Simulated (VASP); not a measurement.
# Pt (Fm-3m) in VASP: notebook

Pt is run at these levels: PBE; tasks: single point, relaxation of cell and atoms.

Everything below comes from runs of VASP 6.6.1. Logs are shortened: lines on timing, memory, paths and dates and some standing lists are left out, and cuts for length are marked.

### 1 The cell of the first run

It takes space group Fm-3m (No. 225, cubic). Conventional cell: a = 3.970 Å, b = 3.970 Å, c = 3.970 Å, α = 90.00°, β = 90.00°, γ = 90.00°. Pt (site symmetry m-3m) has 12 Pt at 2.81 Å within 3.7 Å.

### 2 Single point, PBE

INCAR

```
SYSTEM = Pt
PREC = Accurate
ENCUT = 500
EDIFF = 1E-6
ISMEAR = 0
SIGMA = 0.1
LREAL = .False.
LASPH = .True.
NELM = 120
ALGO = Normal
ISIF = 2
LWAVE = .False.
LCHARG = .False.
GGA = PE
NBANDS = 11
GGA_COMPAT = .False.
```

KPOINTS

```
regular mesh
0
Gamma
  18 18 18
  0 0 0
```

POSCAR

```
Pt
1.0
    0.0000000000      1.9849661992      1.9849661992
    1.9849661992      0.0000000000      1.9849661992
    1.9849661992      1.9849661992      0.0000000000
Pt
1
Direct
    0.0000000000      0.0000000000      0.0000000000
```

Potentials or basis: VASP PAW PBE potentials, release 64 (Pt).

Started as:

```console
cat potpaw_PBE.64/Pt/POTCAR > POTCAR
mpirun -np 1 vasp_std > vasp.out
```

OUTCAR:

```text
SYSTEM = Pt
   PREC = Accurate
   ENCUT = 500
   EDIFF = 1E-6
   ISMEAR = 0
   LREAL = .False.
   LASPH = .True.
   NELM = 120
   ISIF = 2
   GGA = PE

 ion  position               nearest neighbor table
   1  0.000  0.000  0.000-

  LATTYP: Found a face centered cubic cell.
 ALAT       =     3.9699323984

  Lattice vectors:

 A1 = (   0.0000000000,   1.9849661992,   1.9849661992)
 A2 = (   1.9849661992,   0.0000000000,   1.9849661992)
 A3 = (   1.9849661992,   1.9849661992,   0.0000000000)

Analysis of symmetry for initial positions (statically):
=====================================================================
 Subroutine PRICEL returns:
 Original cell was already a primitive cell.

 Routine SETGRP: Setting up the symmetry group for a
 face centered cubic supercell.

 Subroutine GETGRP returns: Found 48 space group operations
 (whereof 48 operations were pure point group operations)
 out of a pool of 48 trial point group operations.

The static configuration has the point symmetry O_h .

Analysis of symmetry for dynamics (positions and initial velocities):
=====================================================================
 Subroutine PRICEL returns:
 Original cell was already a primitive cell.

 Routine SETGRP: Setting up the symmetry group for a
 face centered cubic supercell.

 Subroutine GETGRP returns: Found 48 space group operations
 (whereof 48 operations were pure point group operations)
 out of a pool of 48 trial point group operations.

The dynamic configuration has the point symmetry O_h .

 Subroutine INISYM returns: Found 48 space group operations
 (whereof 48 operations are pure point group operations),
 and found     1 'primitive' translations

----------------------------------------------------------------------------------------

                                     Primitive cell

  volume of cell :      15.6419

  direct lattice vectors                    reciprocal lattice vectors
     0.000000000  1.984966199  1.984966199    -0.251893458  0.251893458  0.251893458
     1.984966199  0.000000000  1.984966199     0.251893458 -0.251893458  0.251893458
     1.984966199  1.984966199  0.000000000     0.251893458  0.251893458 -0.251893458

  length of vectors
     2.807166120  2.807166120  2.807166120     0.436292267  0.436292267  0.436292267

  position of ions in fractional coordinates (direct lattice)
     0.000000000  0.000000000  0.000000000

  ion indices of the primitive-cell ions
   primitive index   ion index
                 1           1

----------------------------------------------------------------------------------------

 KPOINTS: regular mesh

Automatic generation of k-mesh.
 Grid dimensions read from file:
 generate k-points for:   18   18   18

 Generating k-lattice:

  Cartesian coordinates                     Fractional coordinates (reciprocal lattice)
    -0.013994081  0.013994081  0.013994081     0.055555556  0.000000000  0.000000000
     0.013994081 -0.013994081  0.013994081     0.000000000  0.055555556  0.000000000
     0.013994081  0.013994081 -0.013994081     0.000000000  0.000000000  0.055555556

  Length of vectors
     0.024238459  0.024238459  0.024238459

  Shift w.r.t. Gamma in fractional coordinates (k-lattice)
     0.000000000  0.000000000  0.000000000

 Subroutine IBZKPT returns following result:
 ===========================================

 Found    195 irreducible k-points:

 Following reciprocal coordinates:
            Coordinates               Weight
  0.000000  0.000000  0.000000      1.000000
  0.055556  0.000000  0.000000      8.000000
  0.111111  0.000000  0.000000      8.000000
  0.166667  0.000000  0.000000      8.000000
  0.222222  0.000000  0.000000      8.000000
  0.277778  0.000000  0.000000      8.000000
[... 16 lines left out ...]
 -0.277778  0.055556  0.000000     24.000000
 -0.222222  0.055556  0.000000     24.000000
 [... further k-points ...]
   k-points           NKPTS =    195   k-points in BZ     NKDIM =    195   number of bands    NBANDS=     11
   number of dos      NEDOS =    301   number of ions     NIONS =      1
   total plane-waves  NPLWV =   8000
   dimension x,y,z NGX =    20 NGY =   20 NGZ =   20
   dimension x,y,z NGXF=    40 NGYF=   40 NGZF=   40
   ions per type =               1
   NGX,Y,Z   is equivalent  to a cutoff of  11.84, 11.84, 11.84 a.u.
   NGXF,Y,Z  is equivalent  to a cutoff of  23.69, 23.69, 23.69 a.u.
 SYSTEM =  Pt
   PREC   = accura    normal or accurate (medium, high low for compatibility)
   ISTART =      0    job   : 0-new  1-cont  2-samecut
   ICHARG =      2    charge: 1-file 2-atom 10-const
   ISPIN  =      1    spin polarized calculation?
   LNONCOLLINEAR =      F non collinear calculations
   LSORBIT =      F    spin-orbit coupling
   LASPH  =      T    aspherical Exc in radial PAW
   ENCUT  =  500.0 eV  36.75 Ry    6.06 a.u.   5.12  5.12  5.12*2*pi/ulx,y,z
   NELM   =    120;   NELMIN=  2; NELMDL= -5     # of ELM steps
   EDIFF  = 0.1E-05   stopping-criterion for ELM
   LREAL  =      F    real-space projection
   EDIFFG = 0.1E-04   stopping-criterion for IOM
   NSW    =      0    number of steps for IOM
   IBRION =     -1    ionic relax: 0-MD 1-quasi-New 2-CG
   NFREE  =      0    steps in history (QN), initial steepest desc. (CG)
   ISIF   =      2    stress and relaxation
   ISYM   =      2    0-nonsym 1-usesym 2-fastsym
   POTIM  = 0.5000    time-step for ionic-motion
   TEBEG  =    0.0;   TEEND  =   0.0 temperature during run
   PSTRESS=    0.0 pullay stress
   NELECT =      10.0000    total number of electrons
   NUPDOWN=      -1.0000    fix difference up-down
   EMIN   =  10.00;   EMAX   =-10.00  energy-range for DOS
   EFERMI =   0.00;   METHOD = LEGACY
   ISMEAR =     0;   SIGMA  =   0.10  broadening in eV -4-tet -1-fermi 0-gaus
   EFERMI_NEDOS =   21; number of points for ismear=-14 and -15
   IALGO  =     38    algorithm
   IMIX   =      4    mixing-type and parameters
     AMIX     =   0.40;   BMIX     =  1.00
     AMIX_MAG =   1.60;   BMIX_MAG =  1.00
  volume/ion in A,a.u.               =      15.64       105.56
  Fermi-wavevector in a.u.,A,eV,Ry     =   1.410301  2.665082 27.061281  1.988948
  Thomas-Fermi vector in A             =   2.532269
   LORBIT       =      0    0 simple, 1 ext, 2 COOP (PROOUT), +10 PAW based schemes
   GGA     = PE    functional components
   LHFCALC =     F    Hartree Fock is set to
   AEXX    =    0.0000 exact exchange contribution
   IVDW    =     0    specifies the selected vdW correction
   LEPSILON=     F    determine dielectric tensor
   LRPA    =     F    only Hartree local field effects (RPA)
 non-spin polarized calculation
 Gauss-broadening in eV      SIGMA  =   0.10
  energy-cutoff  :      500.00
  volume of cell :       15.64
 maximum number of plane-waves:       411
   NGX = 11   NGY = 11   NGZ = 11

 number of electron      10.0000002 magnetization

 Free energy of the ion-electron system (eV)
  ---------------------------------------------------
  ext. energy  EPLUGINS =         0.00000000
  ---------------------------------------------------
  free energy    TOTEN  =        -6.09996675 eV

  energy without entropy =       -6.08869408  energy(sigma->0) =       -6.09433041

 E-fermi :  10.5760     XC(G=0): -13.2723

 val. band max:       10.5756586102   @ k =  -0.3333   0.3889   0.1111
 cond. band min:      10.5866035317   @ k =   0.4444   0.1111   0.0000
 fundamental gap:      0.0109449215
 Fermi energy:        10.5759907487

 k-point     1 :       0.0000    0.0000    0.0000
  band No.  band energies     occupation
      1       0.7646      2.00000
      2       7.0053      2.00000
      3       7.0053      2.00000
      4       7.0053      2.00000
      5       9.0335      2.00000
      6       9.0335      2.00000
      7      25.3115      0.00000
      8      30.0716      0.00000
      9      30.0716      0.00000
     10      30.0716      0.00000
     11      35.2842      0.00000

 k-point     2 :       0.0556    0.0000    0.0000
  band No.  band energies     occupation
      1       0.8847      2.00000
      2       6.9530      2.00000
      3       7.0526      2.00000
      4       7.0526      2.00000
      5       9.0075      2.00000
      6       9.0075      2.00000
      7      25.4940      0.00000
      8      29.4054      0.00000
      9      30.2514      0.00000
     10      30.2514      0.00000
     11      35.9989      0.00000

 k-point     3 :       0.1111    0.0000    0.0000
  band No.  band energies     occupation
      1       1.2347      2.00000
      2       6.8186      2.00000
      3       7.1763      2.00000
      4       7.1763      2.00000
      5       8.9523      2.00000
      6       8.9523      2.00000
      7      25.9870      0.00000
      8      28.0046      0.00000
      9      30.7731      0.00000
     10      30.7731      0.00000
     11      36.6272      0.00000

 k-point     4 :       0.1667    0.0000    0.0000
  band No.  band energies     occupation
      1       1.7780      2.00000
      2       6.6679      2.00000
      3       7.3155      2.00000
      4       7.3155      2.00000
      5       8.9391      2.00000
      6       8.9391      2.00000
      7      26.3169      0.00000
      8      26.6731      0.00000
      9      31.5773      0.00000
     10      31.5773      0.00000
     11      35.0389      0.00000
[... 239 lines left out ...]
 k-point    22 :      -0.3333    0.0556    0.0000
  band No.  band energies     occupation
      1       3.6103      2.00000
      2       7.1007      2.00000
      3       7.2073      2.00000
      4       7.6194      2.00000
      5       9.6892      2.00000
      6      10.3898      1.99154
      7      19.9809      0.00000
      8      25.8989      0.00000
      9      29.8571      0.00000
     10      31.8032      0.00000
     11      35.0446      0.00000

 k-point    23 :      -0.2778    0.0556    0.0000
  band No.  band energies     occupation
      1       3.3072      2.00000
      2       6.8510      2.00000
      3       7.2758      2.00000
      4       7.3444      2.00000
      5       9.2253      2.00000
      6       9.9126      2.00000
      7      22.0698      0.00000
      8      26.5599      0.00000
      9      30.7245      0.00000
     10      33.5146      0.00000
     11      33.5254      0.00000

 k-point    24 :      -0.2222    0.0556    0.0000
  band No.  band energies     occupation
      1       2.7517      2.00000
      2       6.5447      2.00000
      3       7.3779      2.00000
      4       7.4414      2.00000
      5       8.8583      2.00000
      6       9.4968      2.00000
      7      24.0556      0.00000
      8      27.0444      0.00000
      9      31.2591      0.00000
     10      32.7731      0.00000
     11      33.9765      0.00000

 [... further k-points ...]

------------------------ aborting loop because EDIFF is reached ----------------------------------------

  FORCE on cell =-STRESS in cart. coord.  units (eV):
  Direction    XX          YY          ZZ          XY          YZ          ZX
  --------------------------------------------------------------------------------------
  -------------------------------------------------------------------------------------
  Total       -0.0429577     -0.0429577     -0.0429577     -0.0000000      0.0000000      0.0000000
  in kB       -4.4000991     -4.4000991     -4.4000991     -0.0000000      0.0000000      0.0000000
  external PRESSURE =      -4.4000991 kB  Pullay stress =       0.0000000 kB

 VOLUME and BASIS-vectors are now :
 -----------------------------------------------------------------------------
  energy-cutoff  :      500.00
  volume of cell :       15.64
      direct lattice vectors                 reciprocal lattice vectors
     0.000000000  1.984966199  1.984966199    -0.251893458  0.251893458  0.251893458
     1.984966199  0.000000000  1.984966199     0.251893458 -0.251893458  0.251893458
     1.984966199  1.984966199  0.000000000     0.251893458  0.251893458 -0.251893458

 POSITION                                       TOTAL-FORCE (eV/Angst)
 -----------------------------------------------------------------------------------
      0.00000      0.00000      0.00000         0.000000      0.000000      0.000000
 -----------------------------------------------------------------------------------
    total drift:                                0.000000      0.000000      0.000000

  FREE ENERGIE OF THE ION-ELECTRON SYSTEM (eV)
  ---------------------------------------------------
  free  energy   TOTEN  =        -6.0999667526 eV

  energy  without entropy=       -6.0886940754  energy(sigma->0) =       -6.09433041
```

It took 17 s on 1 thread of Intel Xeon (Emerald Rapids), shared host; peak memory 0.15 GiB.

What came out:

| Item | Value |
| --- | --- |
| Free energy | -6.1000 eV |
| Pressure | -0.4 GPa |
| Band gap on the k mesh | zero (bands 5 and 6 overlap by 2.09 eV) |

Levels at points of the mesh, in eV from the Fermi level:
```
           k point  band 3  band 4  band 5  band 6  band 7  band 8
(0.00, 0.00, 0.00)   -3.57   -3.57   -1.54   -1.54   14.74   19.50
(0.50, 0.00, 0.00)   -3.63   -0.32    0.03    0.03    5.57   14.29
(0.50, 0.50, 0.00)    0.00    0.45    0.45    1.85    8.49   11.28
```

Caveat: spin-orbit coupling is left out, which moves the levels of the heavy elements.

### 3 Relaxation of cell and atoms, PBE

This run uses another cell than the first one, of 15.61 Å³/atom.

INCAR

```
ALGO = Normal
EDIFF = 1E-7
EDIFFG = -0.002
ENCUT = 500
GGA = PE
GGA_COMPAT = F
IBRION = 2
ISIF = 3
ISMEAR = 0
LASPH = T
LCHARG = F
LREAL = F
LWAVE = F
NELM = 120
NELMIN = 4
NSW = 100
PREC = Accurate
SIGMA = 0.1
```

KPOINTS

```
k-points
0
Gamma
  18 18 18
```

POSCAR

```
Pt
1.0
    0.0000000000      1.9836070085      1.9836070085
    1.9836070085      0.0000000000      1.9836070085
    1.9836070085      1.9836070085      0.0000000000
Pt
1
Direct
    0.0000000000      0.0000000000      0.0000000000
```

Potentials or basis: VASP PAW PBE potentials, release 64 (Pt).

Started as:

```console
cat potpaw_PBE.64/Pt/POTCAR > POTCAR
mpirun -np 1 vasp_std > vasp.out
```

Wall time 32 s (1 thread of Intel Xeon 8481C, shared host); peak memory 0.15 GiB.

It converged, with:

```yaml
Free_energy: -6.1000 eV
Relaxed_volume: 15.61 Å³/atom
Relaxed_cell: a = 2.805 Å, b = 2.805 Å, c = 2.805 Å, α = 60.00°, β = 60.00°, γ = 60.00°
Space_group_after_relaxing_to_0.1_Å: Fm-3m (No. 225)
Energy_gained_by_relaxing: 0.0 meV/atom
Ionic_steps: 3
Pressure_after_relaxing: 0.0 GPa
Band_gap_on_the_k_mesh: zero (bands 5 and 6 overlap by 2.10 eV)
```

Final structure:
```cif
data_structure
_symmetry_space_group_name_H-M 'P 1'
_symmetry_Int_Tables_number 1
_cell_length_a 2.8054
_cell_length_b 2.8054
_cell_length_c 2.8054
_cell_angle_alpha 60.000
_cell_angle_beta 60.000
_cell_angle_gamma 60.000
_cell_volume 15.61
loop_
_atom_site_label
_atom_site_type_symbol
_atom_site_fract_x
_atom_site_fract_y
_atom_site_fract_z
_atom_site_occupancy
Pt1 Pt 0.00000 0.00000 0.00000 1
```

Levels at points of the mesh, in eV from the Fermi level:
| k point | band 3 | band 4 | band 5 | band 6 | band 7 | band 8 |
| --- | --- | --- | --- | --- | --- | --- |
| (0.00, 0.00, 0.00) | -3.58 | -3.58 | -1.55 | -1.55 | 14.73 | 19.50 |
| (0.50, 0.00, 0.00) | -3.64 | -0.33 | 0.03 | 0.03 | 5.58 | 14.29 |
| (0.50, 0.50, 0.00) | 0.00 | 0.45 | 0.45 | 1.85 | 8.51 | 11.28 |

Caveat: spin-orbit coupling is left out, which moves the levels of the heavy elements.
